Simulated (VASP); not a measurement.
A run of VASP 6.6.1:

Contents of INCAR:

```
  PREC = Accurate
  ENCUT = 520
  EDIFF = 1E-7
  ISMEAR = 0
  SIGMA = 0.15
  LREAL = F
  LASPH = T
  NELM = 80
  ALGO = Normal
  ISIF = 2
  LWAVE = F
  LCHARG = F
  NBANDS = 13
```

Contents of KPOINTS:

```
Automatic mesh
0
Gamma
  22 22 22
```

POSCAR

```
O
1.0
    0.0000000000      1.5516569213      3.8267692746
    1.5416398461      0.0000000000      3.8267692746
    1.5416398461      1.5516569213      0.0000000000
O
2
Direct
    0.0808467867      0.0808467867      0.9191532133
    0.9191532133      0.9191532133      0.0808467867
```

Potentials or basis: VASP PAW LDA potentials, release 64 (O).

Launch:

```sh
$ cat potpaw_LDA.64/O/POTCAR > POTCAR
$ mpirun -np 1 vasp_std > vasp.out
```

Hardware: 1 thread of Intel(R) Xeon(R) 6975P-C (Granite Rapids) (shared host).

**Question.** How long does it take, and how much memory?

**Answer.** Run time: 4.7 min on 1 thread of Intel(R) Xeon(R) 6975P-C (Granite Rapids), with other jobs on the host, peak memory 0.36 GiB. Counts: scf iterations 13, k points 1530.
